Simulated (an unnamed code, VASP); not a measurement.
## Lu in VASP and in the unnamed code

```
Lu
1.0
     3.24857    0.00000    0.00000
     0.00000    3.24857    0.00000
     0.00000    0.00000    3.24857
Lu
1
Direct
  0.00000 0.00000 0.00000
```

Alike in both runs: task relaxation of cell and atoms; functional PBE; k mesh 6 × 6 × 6; occupations gaussian, width 0.1 eV; no spin polarisation.

```csv
,VASP,unnamed code
version,VASP 6.6.1,unnamed code
potentials or method,"VASP PAW PBE potentials, release 64 (Lu)","scalar-relativistic, plane waves, PAW"
plane-wave cutoff (eV),600,420
valence electrons in the cell,25,25
```

|  | VASP | unnamed code | unnamed code less VASP |
| --- | --- | --- | --- |
| gap on the k mesh at the Fermi level, each at its own relaxed structure (eV) | none | none | - |
| relaxed volume (Å³/atom) | 33.89 | 33.81 | -0.075 |
| relaxed length of the cell vector where the two differ most in proportion (Å) | 3.236 | 3.234 | -0.0024 |

A gap of «none» marks a metal or a gap that the smearing closes.

Neither program's run includes spin-orbit coupling.

Cost of the runs:

- unnamed code: 3.2 s of wall time on 1 thread of an Intel Xeon at 2.7 GHz, started by `dft run input.yaml --threads 1 --pin off --max-ram 2560MiB --backend cpu --events-out ev --progress --plain --runs-dir out`.

Each time is that of a single run on a host shared with other jobs, which can slow it. The unnamed code's time covers its whole relaxation, of 3 steps. The unnamed code was a development build. These times show the scale of the cost.
